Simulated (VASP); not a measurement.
# Ru (P6_3/mmc) in VASP: single point with PBEsol+D4

Aim: the single point of Ru with PBEsol+D4.

All numbers are computed with VASP 6.6.1; they aren't measurements. Logs are shortened: lines on timing, memory, paths and dates and some standing lists are left out, and cuts for length are marked.

**1. The cell of the first run**

Symmetry: P6_3/mmc, No. 194, hexagonal system. Conventional cell: a = 2.681 Å, b = 2.681 Å, c = 4.240 Å, α = 90.00°, β = 90.00°, γ = 120.00°. Within 3.5 Å of Ru (site symmetry -6m2) lie 12 Ru at 2.62 to 2.68 Å.

**2. Single point, PBEsol+D4**

INCAR

```
PREC     = Accurate       # precision mode
ENCUT    = 500            # plane-wave cutoff, eV
EDIFF    = 1E-6           # SCF threshold, eV
ISMEAR   = 0              # smearing method
SIGMA    = 0.1            # smearing width, eV
LREAL    = False          # projectors in reciprocal space
LASPH    = True           # aspherical terms in the spheres
NELM     = 120            # most SCF steps
ALGO     = Normal         # electronic algorithm
ISIF     = 2              # what is computed and relaxed
LWAVE    = False          # write WAVECAR
LCHARG   = True           # write CHGCAR
GGA      = PS             # functional
IVDW     = 13             # dispersion correction
LELF     = True           # ELF
LVHAR    = True         
NBANDS   = 21             # bands
GGA_COMPAT= False
```

KPOINTS

```
regular mesh
0
Gamma
  18 18 10
```

POSCAR

```
Ru
1.0
    2.6805245980      0.0000000000      0.0000000000
   -1.3402622990      2.3214023973      0.0000000000
    0.0000000000      0.0000000000      4.2398746249
Ru
2
Direct
    0.3333333333      0.6666666667      0.2500000000
    0.6666666667      0.3333333333      0.7500000000
```

Potentials or basis: VASP PAW PBE potentials, release 64 (Ru_pv).

Started as:

```
$ cat potpaw_PBE.64/Ru_pv/POTCAR > POTCAR
$ mpirun -np 1 vasp_std > vasp.out
```

OUTCAR:

```text
PREC = Accurate
   ENCUT = 500
   EDIFF = 1E-6
   ISMEAR = 0
   LREAL = False
   LASPH = True
   NELM = 120
   ISIF = 2
   GGA = PS
   IVDW = 13

 ion  position               nearest neighbor table
   1  0.333  0.667  0.250-   2 2.62   2 2.62   2 2.62   2 2.62   2 2.62   2 2.62
   2  0.667  0.333  0.750-   1 2.62   1 2.62   1 2.62   1 2.62   1 2.62   1 2.62

  LATTYP: Found a hexagonal cell.
 ALAT       =     2.6805245980
 C/A-ratio  =     1.5817331533

  Lattice vectors:

 A1 = (   2.6805245980,   0.0000000000,   0.0000000000)
 A2 = (  -1.3402622990,   2.3214023973,   0.0000000000)
 A3 = (   0.0000000000,   0.0000000000,   4.2398746249)

Analysis of symmetry for initial positions (statically):
=====================================================================
 Subroutine PRICEL returns:
 Original cell was already a primitive cell.

 Routine SETGRP: Setting up the symmetry group for a
 hexagonal supercell.

 Subroutine GETGRP returns: Found 24 space group operations
 (whereof 12 operations were pure point group operations)
 out of a pool of 24 trial point group operations.

The static configuration has the point symmetry D_3d.
 The point group associated with its full space group is D_6h.

Analysis of symmetry for dynamics (positions and initial velocities):
=====================================================================
 Subroutine PRICEL returns:
 Original cell was already a primitive cell.

 Routine SETGRP: Setting up the symmetry group for a
 hexagonal supercell.

 Subroutine GETGRP returns: Found 24 space group operations
 (whereof 12 operations were pure point group operations)
 out of a pool of 24 trial point group operations.

The dynamic configuration has the point symmetry D_3d.
 The point group associated with its full space group is D_6h.

 Subroutine INISYM returns: Found 24 space group operations
 (whereof 12 operations are pure point group operations),
 and found     1 'primitive' translations

----------------------------------------------------------------------------------------

                                     Primitive cell

  volume of cell :      26.3829

  direct lattice vectors                    reciprocal lattice vectors
     2.680524598  0.000000000  0.000000000     0.373061303  0.215387044  0.000000000
    -1.340262299  2.321402397  0.000000000     0.000000000  0.430774088  0.000000000
     0.000000000  0.000000000  4.239874625     0.000000000  0.000000000  0.235856031

  length of vectors
     2.680524598  2.680524598  4.239874625     0.430774088  0.430774088  0.235856031

  position of ions in fractional coordinates (direct lattice)
     0.333333333  0.666666667  0.250000000
     0.666666667  0.333333333  0.750000000

  ion indices of the primitive-cell ions
   primitive index   ion index
                 1           1
                 2           2

----------------------------------------------------------------------------------------

 KPOINTS: regular mesh

Automatic generation of k-mesh.
 Grid dimensions read from file:
 generate k-points for:   18   18   10

 Generating k-lattice:

  Cartesian coordinates                     Fractional coordinates (reciprocal lattice)
     0.020725628  0.011965947  0.000000000     0.055555556 -0.000000000  0.000000000
     0.000000000  0.023931894  0.000000000     0.000000000  0.055555556  0.000000000
     0.000000000  0.000000000  0.023585603     0.000000000  0.000000000  0.100000000

  Length of vectors
     0.023931894  0.023931894  0.023585603

  Shift w.r.t. Gamma in fractional coordinates (k-lattice)
     0.000000000  0.000000000  0.000000000

 Subroutine IBZKPT returns following result:
 ===========================================

 Found    222 irreducible k-points:

 Following reciprocal coordinates:
            Coordinates               Weight
  0.000000  0.000000  0.000000      1.000000
  0.055556  0.000000  0.000000      6.000000
  0.111111  0.000000  0.000000      6.000000
  0.166667  0.000000  0.000000      6.000000
  0.222222  0.000000  0.000000      6.000000
  0.277778  0.000000  0.000000      6.000000
[... 16 lines left out ...]
  0.333333  0.111111  0.000000     12.000000
  0.388889  0.111111  0.000000     12.000000
 [... further k-points ...]
   k-points           NKPTS =    222   k-points in BZ     NKDIM =    222   number of bands    NBANDS=     21
   number of dos      NEDOS =    301   number of ions     NIONS =      2
   total plane-waves  NPLWV =  12800
   dimension x,y,z NGX =    20 NGY =   20 NGZ =   32
   dimension x,y,z NGXF=    40 NGYF=   40 NGZF=   64
   ions per type =               2
   NGX,Y,Z   is equivalent  to a cutoff of  12.40, 12.40, 12.55 a.u.
   NGXF,Y,Z  is equivalent  to a cutoff of  24.81, 24.81, 25.09 a.u.
 SYSTEM =  unknown system
   PREC   = accura    normal or accurate (medium, high low for compatibility)
   ISTART =      0    job   : 0-new  1-cont  2-samecut
   ICHARG =      2    charge: 1-file 2-atom 10-const
   ISPIN  =      1    spin polarized calculation?
   LNONCOLLINEAR =      F non collinear calculations
   LSORBIT =      F    spin-orbit coupling
   LASPH  =      T    aspherical Exc in radial PAW
   ENCUT  =  500.0 eV  36.75 Ry    6.06 a.u.   4.89  4.89  7.73*2*pi/ulx,y,z
   NELM   =    120;   NELMIN=  2; NELMDL= -5     # of ELM steps
   EDIFF  = 0.1E-05   stopping-criterion for ELM
   LREAL  =      F    real-space projection
   EDIFFG = 0.1E-04   stopping-criterion for IOM
   NSW    =      0    number of steps for IOM
   IBRION =     -1    ionic relax: 0-MD 1-quasi-New 2-CG
   NFREE  =      0    steps in history (QN), initial steepest desc. (CG)
   ISIF   =      2    stress and relaxation
   ISYM   =      2    0-nonsym 1-usesym 2-fastsym
   POTIM  = 0.5000    time-step for ionic-motion
   TEBEG  =    0.0;   TEEND  =   0.0 temperature during run
   PSTRESS=    0.0 pullay stress
   NELECT =      28.0000    total number of electrons
   NUPDOWN=      -1.0000    fix difference up-down
   EMIN   =  10.00;   EMAX   =-10.00  energy-range for DOS
   EFERMI =   0.00;   METHOD = LEGACY
   ISMEAR =     0;   SIGMA  =   0.10  broadening in eV -4-tet -1-fermi 0-gaus
   EFERMI_NEDOS =   21; number of points for ismear=-14 and -15
   IALGO  =     38    algorithm
   IMIX   =      4    mixing-type and parameters
     AMIX     =   0.40;   BMIX     =  1.00
     AMIX_MAG =   1.60;   BMIX_MAG =  1.00
  volume/ion in A,a.u.               =      13.19        89.02
  Fermi-wavevector in a.u.,A,eV,Ry     =   1.669884  3.155624 37.940039  2.788514
  Thomas-Fermi vector in A             =   2.755479
   LORBIT       =      0    0 simple, 1 ext, 2 COOP (PROOUT), +10 PAW based schemes
   GGA     = PS    functional components
   LHFCALC =     F    Hartree Fock is set to
   AEXX    =    0.0000 exact exchange contribution
   IVDW    =    13    specifies the selected vdW correction
   LEPSILON=     F    determine dielectric tensor
   LRPA    =     F    only Hartree local field effects (RPA)
 non-spin polarized calculation
 Gauss-broadening in eV      SIGMA  =   0.10
  energy-cutoff  :      500.00
  volume of cell :       26.38
 maximum number of plane-waves:       699
 NGX is ok and might be reduce to    20

 number of electron      27.9999993 magnetization

 Free energy of the ion-electron system (eV)
  ---------------------------------------------------
  ext. energy  EPLUGINS =         0.00000000
  ---------------------------------------------------
  free energy    TOTEN  =       -20.34218020 eV

  energy without entropy =      -20.33346148  energy(sigma->0) =      -20.33782084

 E-fermi :  13.2262     XC(G=0): -14.4595

 val. band max:       13.2229889247   @ k =   0.1667   0.0000   0.4000
 cond. band min:      13.2265845025   @ k =   0.1667   0.1111   0.3000
 fundamental gap:      0.0035955777
 Fermi energy:        13.2261609550

 k-point     1 :       0.0000    0.0000    0.0000
  band No.  band energies     occupation
      1     -30.4828      2.00000
      2     -29.4493      2.00000
      3     -29.4493      2.00000
      4     -29.2619      2.00000
      5     -29.2619      2.00000
      6     -29.2171      2.00000
[... 13 lines left out ...]
     20      23.4834      0.00000
     21      23.9049      0.00000

 k-point     2 :       0.0556    0.0000    0.0000
  band No.  band energies     occupation
      1     -30.4711      2.00000
      2     -29.4744      2.00000
      3     -29.4578      2.00000
      4     -29.2881      2.00000
      5     -29.2653      2.00000
      6     -29.2225      2.00000
[... 13 lines left out ...]
     20      23.4834      0.00000
     21      23.8884      0.00000

 k-point     3 :       0.1111    0.0000    0.0000
  band No.  band energies     occupation
      1     -30.4368      2.00000
      2     -29.5465      2.00000
      3     -29.4818      2.00000
      4     -29.3628      2.00000
      5     -29.2752      2.00000
      6     -29.2387      2.00000
[... 13 lines left out ...]
     20      23.4834      0.00000
     21      23.8343      0.00000

 k-point     4 :       0.1667    0.0000    0.0000
  band No.  band energies     occupation
      1     -30.3819      2.00000
      2     -29.6570      2.00000
      3     -29.5176      2.00000
      4     -29.4750      2.00000
      5     -29.2914      2.00000
      6     -29.2658      2.00000
[... 13 lines left out ...]
     20      23.4833      0.00000
     21      23.7413      0.00000

 k-point     5 :       0.2222    0.0000    0.0000
  band No.  band energies     occupation
      1     -30.3098      2.00000
      2     -29.7925      2.00000
      3     -29.6092      2.00000
      4     -29.5602      2.00000
      5     -29.3122      2.00000
      6     -29.3037      2.00000
[... 13 lines left out ...]
     20      23.4831      0.00000
     21      23.6329      0.00000
[... 382 lines left out ...]
     20      23.4828      0.00000
     21      23.5842      0.00000

 k-point    22 :       0.2778    0.1111    0.0000
  band No.  band energies     occupation
      1     -30.1087      2.00000
      2     -30.0565      2.00000
      3     -29.9079      2.00000
      4     -29.6607      2.00000
      5     -29.4245      2.00000
      6     -29.4141      2.00000
[... 13 lines left out ...]
     20      23.4818      0.00000
     21      23.5322      0.00000

 k-point    23 :       0.3333    0.1111    0.0000
  band No.  band energies     occupation
      1     -30.1592      2.00000
      2     -30.0219      2.00000
      3     -29.9772      2.00000
      4     -29.7126      2.00000
      5     -29.4848      2.00000
      6     -29.4375      2.00000
[... 13 lines left out ...]
     20      23.4826      0.00000
     21      24.2868      0.00000

 k-point    24 :       0.3889    0.1111    0.0000
  band No.  band energies     occupation
      1     -30.2259      2.00000
      2     -30.0223      2.00000
      3     -29.9515      2.00000
      4     -29.7460      2.00000
      5     -29.5378      2.00000
      6     -29.4527      2.00000
[... 13 lines left out ...]
     20      23.4812      0.00000
     21      24.6162      0.00000

 [... further k-points ...]

------------------------ aborting loop because EDIFF is reached ----------------------------------------

  DFT-D4 for vdW energy calculation

  Edisp (eV):   -0.62571

  FORCE on cell =-STRESS in cart. coord.  units (eV):
  Direction    XX          YY          ZZ          XY          YZ          ZX
  --------------------------------------------------------------------------------------
  -------------------------------------------------------------------------------------
  Total      -0.00600    -0.00600    -0.00744     0.00000     0.00000    -0.00000
  in kB      -0.36425    -0.36425    -0.45183     0.00000     0.00000    -0.00000
  external pressure =       -0.39 kB  Pullay stress =        0.00 kB

 VOLUME and BASIS-vectors are now :
 -----------------------------------------------------------------------------
  energy-cutoff  :      500.00
  volume of cell :       26.38
      direct lattice vectors                 reciprocal lattice vectors
     2.680524598  0.000000000  0.000000000     0.373061303  0.215387044  0.000000000
    -1.340262299  2.321402397  0.000000000     0.000000000  0.430774088  0.000000000
     0.000000000  0.000000000  4.239874625     0.000000000  0.000000000  0.235856031

 POSITION                                       TOTAL-FORCE (eV/Angst)
 -----------------------------------------------------------------------------------
     -0.00000      1.54760      1.05997         0.000000     -0.000000      0.000000
      1.34026      0.77380      3.17991        -0.000000      0.000000      0.000000
 -----------------------------------------------------------------------------------
    total drift:                               -0.000000      0.000000     -0.000000

  FREE ENERGIE OF THE ION-ELECTRON SYSTEM (eV)
  ---------------------------------------------------
  free  energy   TOTEN  =       -20.9678872783 eV

  energy  without entropy=      -20.9591685645  energy(sigma->0) =      -20.96352792
```

Wall time 71 s (1 thread of Intel Xeon 8481C, shared host); peak memory 0.21 GiB.

Results:

```yaml
Free_energy: -20.9679 eV
Pressure: 0.0 GPa
Band_gap_on_the_k_mesh: zero (bands 14 and 15 overlap by 3.27 eV)
Dispersion_energy_per_atom: -0.313 eV
```

Caveat: the PAW data sets were made with another functional, which shifts forces and pressure a little.
